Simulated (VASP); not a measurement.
TiS2, 3 atoms in the cell. The structure is trigonal, space group P-3m1 (No. 164). The conventional cell has a = 3.435 Å, b = 3.435 Å, c = 5.733 Å, α = 90.00°, β = 90.00°, γ = 120.00°. Within 3.2 Å of Ti (site symmetry -3m) lie 6 S at 2.45 Å. Within 3.2 Å of S (site symmetry 3m) lie 3 Ti at 2.45 Å.  This cell differs from its parent crystal: volume scaled by 1.02.

* Program: VASP 6.6.1
* Task: single point
* Functional: LDA
* Potentials or basis: VASP PAW LDA potentials, release 64 (Ti_sv, S)
* Cutoff: 500 eV
* k mesh: 9 × 9 × 5
* Occupations: fermi-dirac, width 0.05 eV
* Spin: no spin polarisation
* Dipole correction: no
* Further INCAR settings: ALGO = Normal; EDIFF = 1e-06; NBANDS = 19

Potentials or basis: VASP PAW LDA potentials, release 64 (Ti_sv, S).

Run with:

```bash
$ cat potpaw_LDA.64/Ti_sv/POTCAR potpaw_LDA.64/S/POTCAR > POTCAR
$ mpirun -np 1 vasp_std > vasp.out
```

Hardware: 1 thread of Intel Xeon 6975P-C (shared host).

Task: How long does it take, and how much memory?

Result: Run time: 54 s on 1 thread of Intel Xeon 6975P-C, on a shared host, peak memory 0.18 GiB. Counts: scf iterations 15, k points 50.
